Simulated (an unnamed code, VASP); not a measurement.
## AlInAsP3: VASP beside the unnamed code

```
Al In P As
1.0
     3.42641    0.00000    0.00000
     0.00000    3.42641    0.00000
     0.00000    0.00000   10.17990
Al In P As
1 1 3 1
Direct
  0.00000 0.00000 0.77080
  0.50000 0.50000 0.59644
  0.00000 0.00000 0.00875
  0.50000 0.50000 0.04405
  0.50000 0.50000 0.26581
  0.00000 0.00000 0.34317
```

Alike in both runs: functional PBE; k mesh 12 × 12 × 4; occupations gaussian, width 0.1 eV; no spin polarisation.

The unnamed code relaxed the structure, and its values are those at the end. VASP's run is a single point on that final structure, the one shown.

```csv
,VASP,unnamed code
version,VASP 6.6.1,unnamed code
potentials or method,"VASP PAW PBE potentials, release 64 (Al, In_d, P, As)","scalar-relativistic, plane waves, PAW"
plane-wave cutoff (eV),500,420
valence electrons in the cell,36,46
```

```tsv
	VASP	unnamed code	unnamed code less VASP
gap on the k mesh at the Fermi level (eV)	none	none	-
pressure (GPa)	0.0	0.0	+0.06
rms of the force components (eV/Å)	0.012	0.001	-0.0102
```

A gap of «none» marks a metal or a gap that the smearing closes. VASP's potentials hold 36 valence electrons a cell and the unnamed code's 46, so a difference there can come from the potentials and not from the codes.

How long it took:

- unnamed code: 6.5 min of wall time on 1 thread of an Intel Xeon at 2.5 GHz (Skylake/Cascade Lake), started by `dft run input.yaml --threads 1 --pin off --max-ram 2560MiB --backend cpu --events-out ev --progress --plain --runs-dir out`.

Each time is that of a single run on a host shared with other jobs, which can slow it. The unnamed code's time covers its whole relaxation, of 7 steps. The unnamed code was a development build.
